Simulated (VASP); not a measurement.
Write the native input for VASP 6.6.1 that does the following.

```
Task                   : single point
Functional             : r2SCAN
Potentials or basis    : VASP PAW PBE potentials, release 64 (Tl_d)
Cutoff                 : 520 eV
k mesh                 : 10 × 10 × 10
Occupations            : fermi-dirac, width 0.05 eV
Spin                   : no spin polarisation
Dipole correction      : no
Further INCAR settings : ALGO = Normal; EDIFF = 1e-06; NBANDS = 12
```

The system is Tl.

```
Tl
1.0
    -1.95706    1.95706    1.95706
     1.95706   -1.95706    1.95706
     1.95706    1.95706   -1.95706
Tl
1
Direct
  0.00000 0.00000 0.00000
```

This isn't the form of Tl at room conditions, which is hcp.

These files were run (other wordings do the same):

POSCAR

```
Tl
1.0
   -1.9570617008      1.9570617008      1.9570617008
    1.9570617008     -1.9570617008      1.9570617008
    1.9570617008      1.9570617008     -1.9570617008
Tl
1
Direct
    0.0000000000      0.0000000000      0.0000000000
```

INCAR.step1

```
SYSTEM = Tl
ALGO = Normal
EDIFF = 1E-4
ENCUT = 520
GGA = PE
ISMEAR = -1
LASPH = .TRUE.
LCHARG = .FALSE.
LREAL = .FALSE.
LWAVE = .TRUE.
NBANDS = 12
NELM = 80
PREC = Accurate
SIGMA = 0.05
```

INCAR.step2

```
SYSTEM = Tl
ALGO = Normal
EDIFF = 1E-6
ENCUT = 520
ISIF = 2
ISMEAR = -1
ISTART = 1
LASPH = .TRUE.
LCHARG = .FALSE.
LMIXTAU = .TRUE.
LREAL = .FALSE.
LWAVE = .FALSE.
METAGGA = R2SCAN
NBANDS = 12
NELM = 80
PREC = Accurate
SIGMA = 0.05
```

KPOINTS

```
k-points
0
G
  10 10 10
  0 0 0
```

Potentials or basis: VASP PAW PBE potentials, release 64 (Tl_d).

The run is started by

```console
$ cat potpaw_PBE.64/Tl_d/POTCAR > POTCAR
$ cp INCAR.step1 INCAR
$ mpirun -np 1 vasp_std > vasp.out
$ cp INCAR.step2 INCAR
$ mpirun -np 1 vasp_std > vasp.out
```

It gave:

| Item | Value |
| --- | --- |
| Pressure | 0.0 GPa |
| Band gap on the k mesh | zero (an odd number of electrons rules out a gap without spin polarisation) |

Caveat: the PAW data sets were made with another functional, which shifts forces and pressure a little; spin-orbit coupling is left out, which moves the levels of the heavy elements.

Wall time 35 s on 1 thread of Intel(R) Xeon(R) 6975P-C (Granite Rapids), on a shared host, peak memory 0.17 GiB.
